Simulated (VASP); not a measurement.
# CoPtO2 (R-3m) in VASP: single point with PBE

Aim: the single point of CoPtO2 with PBE.

Program: VASP 6.6.1. These are calculated values, not measurements. Logs are shortened: lines on timing, memory, paths and dates and some standing lists are left out, and cuts for length are marked.

### Step 1. The cell of the first run

It takes space group R-3m (No. 166, trigonal). Conventional cell: a = 2.855 Å, b = 2.855 Å, c = 17.883 Å, α = 90.00°, β = 90.00°, γ = 120.00°. Within 2.5 Å of Co (site symmetry -3m) lie 6 O at 1.91 Å. Pt (site symmetry -3m) has 2 O at 2.01 Å within 2.7 Å. Within 2.6 Å of O (site symmetry 3m) lie 3 Co at 1.91 Å and 1 Pt at 2.01 Å and 3 O at 2.55 Å.

### Step 2. Single point, PBE

POSCAR reads:

```
CoPtO2
1.0
    1.4274406305      0.8241332323      5.9610290260
   -1.4274406305      0.8241332323      5.9610290260
    0.0000000000     -1.6482664645      5.9610290260
Co Pt O
1 1 2
Direct
    0.5000000000      0.5000000000      0.5000000000
    0.0000000000      0.0000000000      0.0000000000
    0.8876514204      0.8876514204      0.8876514204
    0.1123485796      0.1123485796      0.1123485796
```

INCAR.step1 reads:

```
PREC     = Accurate       # precision mode
ENCUT    = 520            # plane-wave cutoff, eV
EDIFF    = 1E-6           # SCF threshold, eV
ISMEAR   = 0              # smearing method
SIGMA    = 0.1            # smearing width, eV
LREAL    = F              # projectors in reciprocal space
LASPH    = T              # aspherical terms in the spheres
NELM     = 100            # most SCF steps
ALGO     = Normal         # electronic algorithm
ISIF     = 2              # what is computed and relaxed
LWAVE    = F              # write WAVECAR
LCHARG   = T              # write CHGCAR
LMAXMIX  = 4              # l up to which the mixer works
GGA      = PE             # functional
NBANDS   = 24             # bands
```

KPOINTS.step1 reads:

```
regular mesh
0
Gamma
  18 18 18
```

INCAR.step2 reads:

```
PREC     = Accurate       # precision mode
ENCUT    = 520            # plane-wave cutoff, eV
EDIFF    = 1E-6           # SCF threshold, eV
ISMEAR   = -5             # smearing method
SIGMA    = 0.1            # smearing width, eV
LREAL    = F              # projectors in reciprocal space
LASPH    = T              # aspherical terms in the spheres
NELM     = 100            # most SCF steps
ALGO     = Normal         # electronic algorithm
ISIF     = 2              # what is computed and relaxed
LWAVE    = F              # write WAVECAR
LCHARG   = F              # write CHGCAR
LMAXMIX  = 4              # l up to which the mixer works
GGA      = PE             # functional
LORBIT   = 11             # projections on sites
NBANDS   = 24             # bands
NEDOS    = 2001           # points of the DOS
ICHARG   = 11             # starting density
```

KPOINTS.step2 reads:

```
regular mesh
0
Gamma
  27 27 27
```

Potentials or basis: VASP PAW PBE potentials, release 64 (Co, Pt, O).

On the command line:

```sh
cat potpaw_PBE.64/Co/POTCAR potpaw_PBE.64/Pt/POTCAR potpaw_PBE.64/O/POTCAR > POTCAR
cp INCAR.step1 INCAR
cp KPOINTS.step1 KPOINTS
mpirun -np 1 vasp_std > vasp.out
cp INCAR.step2 INCAR
cp KPOINTS.step2 KPOINTS
mpirun -np 1 vasp_std > vasp.out
```

OUTCAR:

```text
PREC = Accurate
   ENCUT = 520
   EDIFF = 1E-6
   ISMEAR = -5
   LREAL = F
   LASPH = T
   NELM = 100
   ISIF = 2
   GGA = PE
   LORBIT = 11
   ICHARG = 11

 ion  position               nearest neighbor table
   1  0.500  0.500  0.500-   4 1.91   4 1.91   3 1.91   3 1.91   4 1.91   3 1.91
   2  0.000  0.000  0.000-   3 2.01   4 2.01
   3  0.888  0.888  0.888-   1 1.91   1 1.91   1 1.91   2 2.01
   4  0.112  0.112  0.112-   1 1.91   1 1.91   1 1.91   2 2.01

  LATTYP: Found a trigonal (rhomboedric) cell.
 ALAT       =     6.1847109380
 COS(alpha) =     0.8934613249

  Lattice vectors:

 A1 = (   1.4274406305,   0.8241332323,   5.9610290260)
 A2 = (  -1.4274406305,   0.8241332323,   5.9610290260)
 A3 = (   0.0000000000,  -1.6482664645,   5.9610290260)

Analysis of symmetry for initial positions (statically):
=====================================================================
 Subroutine PRICEL returns:
 Original cell was already a primitive cell.

 Routine SETGRP: Setting up the symmetry group for a
 trigonal (rhombohedral) supercell.

 Subroutine GETGRP returns: Found 12 space group operations
 (whereof 12 operations were pure point group operations)
 out of a pool of 12 trial point group operations.

The static configuration has the point symmetry D_3d.

Analysis of symmetry for dynamics (positions and initial velocities):
=====================================================================
 Subroutine PRICEL returns:
 Original cell was already a primitive cell.

 Routine SETGRP: Setting up the symmetry group for a
 trigonal (rhombohedral) supercell.

 Subroutine GETGRP returns: Found 12 space group operations
 (whereof 12 operations were pure point group operations)
 out of a pool of 12 trial point group operations.

The dynamic configuration has the point symmetry D_3d.

 Subroutine INISYM returns: Found 12 space group operations
 (whereof 12 operations are pure point group operations),
 and found     1 'primitive' translations

----------------------------------------------------------------------------------------

                                     Primitive cell

  volume of cell :      42.0754

  direct lattice vectors                    reciprocal lattice vectors
     1.427440631  0.824133232  5.961029026     0.350277265  0.202232673  0.055918757
    -1.427440631  0.824133232  5.961029026    -0.350277265  0.202232673  0.055918757
     0.000000000 -1.648266465  5.961029026     0.000000000 -0.404465346  0.055918757

  length of vectors
     6.184710938  6.184710938  6.184710938     0.408312532  0.408312532  0.408312532

  position of ions in fractional coordinates (direct lattice)
     0.500000000  0.500000000  0.500000000
     0.000000000  0.000000000  0.000000000
     0.887651420  0.887651420  0.887651420
     0.112348580  0.112348580  0.112348580

  ion indices of the primitive-cell ions
   primitive index   ion index
                 1           1
                 2           2
                 3           3
                 4           4

----------------------------------------------------------------------------------------

 KPOINTS: regular mesh

Automatic generation of k-mesh.
 Grid dimensions read from file:
 generate k-points for:   27   27   27

 Generating k-lattice:

  Cartesian coordinates                     Fractional coordinates (reciprocal lattice)
     0.012973232  0.007490099  0.002071065     0.037037037  0.000000000  0.000000000
    -0.012973232  0.007490099  0.002071065     0.000000000  0.037037037  0.000000000
     0.000000000 -0.014980198  0.002071065    -0.000000000 -0.000000000  0.037037037

  Length of vectors
     0.015122686  0.015122686  0.015122686

  Shift w.r.t. Gamma in fractional coordinates (k-lattice)
     0.000000000  0.000000000  0.000000000

 TETIRR: Found   9855 inequivalent tetrahedra from   118098

 Subroutine IBZKPT returns following result:
 ===========================================

 Found   1834 irreducible k-points:

 Following reciprocal coordinates:
            Coordinates               Weight
  0.000000  0.000000  0.000000      1.000000
  0.037037  0.000000  0.000000      6.000000
  0.074074  0.000000  0.000000      6.000000
  0.111111  0.000000 -0.000000      6.000000
  0.148148  0.000000  0.000000      6.000000
  0.185185 -0.000000 -0.000000      6.000000
[... 16 lines left out ...]
  0.333333  0.037037  0.000000     12.000000
  0.370370  0.037037  0.000000     12.000000
 [... further k-points ...]
   k-points           NKPTS =   1834   k-points in BZ     NKDIM =   1834   number of bands    NBANDS=     24
   number of dos      NEDOS =   2001   number of ions     NIONS =      4
   total plane-waves  NPLWV = 110592
   dimension x,y,z NGX =    48 NGY =   48 NGZ =   48
   dimension x,y,z NGXF=    96 NGYF=   96 NGZF=   96
   ions per type =               1   1   2
   NGX,Y,Z   is equivalent  to a cutoff of  12.90, 12.90, 12.90 a.u.
   NGXF,Y,Z  is equivalent  to a cutoff of  25.80, 25.80, 25.80 a.u.
 SYSTEM =  unknown system
   PREC   = accura    normal or accurate (medium, high low for compatibility)
   ISTART =      0    job   : 0-new  1-cont  2-samecut
   ICHARG =     11    charge: 1-file 2-atom 10-const
   ISPIN  =      1    spin polarized calculation?
   LNONCOLLINEAR =      F non collinear calculations
   LSORBIT =      F    spin-orbit coupling
   LASPH  =      T    aspherical Exc in radial PAW
   ENCUT  =  520.0 eV  38.22 Ry    6.18 a.u.  11.50 11.50 11.50*2*pi/ulx,y,z
   NELM   =    100;   NELMIN=  2; NELMDL=  0     # of ELM steps
   EDIFF  = 0.1E-05   stopping-criterion for ELM
   LREAL  =      F    real-space projection
   EDIFFG = 0.1E-04   stopping-criterion for IOM
   NSW    =      0    number of steps for IOM
   IBRION =     -1    ionic relax: 0-MD 1-quasi-New 2-CG
   NFREE  =      0    steps in history (QN), initial steepest desc. (CG)
   ISIF   =      2    stress and relaxation
   ISYM   =      2    0-nonsym 1-usesym 2-fastsym
   POTIM  = 0.5000    time-step for ionic-motion
   TEBEG  =    0.0;   TEEND  =   0.0 temperature during run
   PSTRESS=    0.0 pullay stress
   NELECT =      31.0000    total number of electrons
   NUPDOWN=      -1.0000    fix difference up-down
   EMIN   =  10.00;   EMAX   =-10.00  energy-range for DOS
   EFERMI =   0.00;   METHOD = LEGACY
   ISMEAR =    -5;   SIGMA  =   0.10  broadening in eV -4-tet -1-fermi 0-gaus
   EFERMI_NEDOS =   21; number of points for ismear=-14 and -15
   IALGO  =     38    algorithm
   IMIX   =      4    mixing-type and parameters
     AMIX     =   0.40;   BMIX     =  1.00
     AMIX_MAG =   1.60;   BMIX_MAG =  1.00
  volume/ion in A,a.u.               =      10.52        70.98
  Fermi-wavevector in a.u.,A,eV,Ry     =   1.478607  2.794162 29.746125  2.186278
  Thomas-Fermi vector in A             =   2.592867
   LORBIT       =     11    0 simple, 1 ext, 2 COOP (PROOUT), +10 PAW based schemes
   GGA     = PE    functional components
   LHFCALC =     F    Hartree Fock is set to
   AEXX    =    0.0000 exact exchange contribution
   IVDW    =     0    specifies the selected vdW correction
   LEPSILON=     F    determine dielectric tensor
   LRPA    =     F    only Hartree local field effects (RPA)
 non-spin polarized calculation
 Fermi weights with tetrahedron method with Bloechl corrections
  energy-cutoff  :      520.00
  volume of cell :       42.08
 maximum number of plane-waves:      1153
 NGX is ok and might be reduce to    48

 number of electron      30.9999998 magnetization

 Free energy of the ion-electron system (eV)
  ---------------------------------------------------
  ext. energy  EPLUGINS =         0.00000000
  ---------------------------------------------------
  free energy    TOTEN  =       -26.45311577 eV

  energy without entropy =      -26.45311577  energy(sigma->0) =      -26.45311577

 E-fermi :   8.3561     XC(G=0): -12.5361

 val. band max:        8.3535158391   @ k =  -0.3333   0.3333   0.2593
 cond. band min:       8.3803618004   @ k =   0.4074   0.2963   0.0000
 fundamental gap:      0.0268459613
 Fermi energy:         8.3561409444

 k-point     1 :       0.0000    0.0000    0.0000
  band No.  band energies     occupation
      1     -13.0483      2.00000
      2     -11.2071      2.00000
      3      -1.0854      2.00000
      4       1.5454      2.00000
      5       1.9599      2.00000
      6       1.9599      2.00000
[... 16 lines left out ...]
     23      23.9993      0.00000
     24      25.5060      0.00000

 k-point     2 :       0.0370    0.0000    0.0000
  band No.  band energies     occupation
      1     -13.0329      2.00000
      2     -11.2060      2.00000
      3      -1.0653      2.00000
      4       1.5836      2.00000
      5       1.9101      2.00000
      6       1.9674      2.00000
[... 16 lines left out ...]
     23      24.0339      0.00000
     24      25.3130      0.00000

 k-point     3 :       0.0741    0.0000    0.0000
  band No.  band energies     occupation
      1     -12.9875      2.00000
      2     -11.2024      2.00000
      3      -1.0062      2.00000
      4       1.6946      2.00000
      5       1.7794      2.00000
      6       1.9896      2.00000
[... 16 lines left out ...]
     23      24.1073      0.00000
     24      24.8224      0.00000
[... 514 lines left out ...]
 k-point    23 :       0.3333    0.0370    0.0000
  band No.  band energies     occupation
      1     -12.1385      2.00000
      2     -11.1901      2.00000
      3      -0.0450      2.00000
      4       0.7086      2.00000
      5       1.8353      2.00000
      6       2.3781      2.00000
[... 16 lines left out ...]
     23      21.4997      0.00000
     24      23.1540      0.00000

 k-point    24 :       0.3704    0.0370    0.0000
  band No.  band energies     occupation
      1     -11.9808      2.00000
      2     -11.2028      2.00000
      3       0.0749      2.00000
      4       0.5908      2.00000
      5       1.6619      2.00000
      6       2.4374      2.00000
[... 16 lines left out ...]
     23      21.3758      0.00000
     24      22.8694      0.00000

 [... further k-points ...]

------------------------ aborting loop because EDIFF is reached ----------------------------------------

  FORCE on cell =-STRESS in cart. coord.  units (eV):
  Direction    XX          YY          ZZ          XY          YZ          ZX
  --------------------------------------------------------------------------------------
  -------------------------------------------------------------------------------------
  Total        0.1945594      0.1945594      0.2869497      0.0000000      0.0000000      0.0000000
  in kB        7.4085792      7.4085792     10.9266852      0.0000000      0.0000000      0.0000000
  external PRESSURE =       8.5812812 kB  Pullay stress =       0.0000000 kB

 VOLUME and BASIS-vectors are now :
 -----------------------------------------------------------------------------
  energy-cutoff  :      520.00
  volume of cell :       42.08
      direct lattice vectors                 reciprocal lattice vectors
     1.427440631  0.824133232  5.961029026     0.350277265  0.202232673  0.055918757
    -1.427440631  0.824133232  5.961029026    -0.350277265  0.202232673  0.055918757
     0.000000000 -1.648266465  5.961029026     0.000000000 -0.404465346  0.055918757

 POSITION                                       TOTAL-FORCE (eV/Angst)
 -----------------------------------------------------------------------------------
      0.00000      0.00000      8.94154        -0.000000     -0.000000     -0.000000
      0.00000      0.00000      0.00000         0.000000     -0.000000     -0.000000
      0.00000      0.00000     15.87395         0.000000      0.000000      0.021743
      0.00000      0.00000      2.00914         0.000000     -0.000000     -0.021743
 -----------------------------------------------------------------------------------
    total drift:                               -0.000000     -0.000000     -0.000000

  FREE ENERGIE OF THE ION-ELECTRON SYSTEM (eV)
  ---------------------------------------------------
  free  energy   TOTEN  =       -26.4531157731 eV

  energy  without entropy=      -26.4531157731  energy(sigma->0) =      -26.45311577

 total charge

# of ion       s       p       d       tot
------------------------------------------
    1        0.419   0.635   7.335   8.389
    2        0.637   0.543   7.997   9.177
    3        1.557   3.444   0.000   5.000
    4        1.557   3.444   0.000   5.000
--------------------------------------------------
tot          4.168   8.066  15.332  27.566
```

Wall time 50 min (1 thread of AMD EPYC 9R45 (Zen 5), shared host); peak memory 1.9 GiB.

What came out:

```
Valence electrons inside the program's atomic spheres : Co 8.39; Pt 9.18; O 5.00
```

Levels at points of the mesh, in eV from the Fermi level:
| k point | band 12 | band 13 | band 14 | band 15 | band 16 | band 17 | band 18 | band 19 | band 20 | band 21 |
| --- | --- | --- | --- | --- | --- | --- | --- | --- | --- | --- |
| (0.00, 0.00, 0.00) | -1.92 | -1.92 | -1.60 | -1.60 | -1.50 | 1.78 | 1.78 | 2.68 | 5.52 | 8.81 |

Caveat: spin-orbit coupling is left out, which moves the levels of the heavy elements; an odd number of electrons without spin polarisation forces a metal; a magnetic or distorted state may lie lower; the run has no spin polarisation; semilocal functionals often make such compounds metallic where correlation or magnetic order opens a gap, which also shifts bond lengths. Spin polarisation is off, so any magnetic state and its effect on volume and gap are missing.
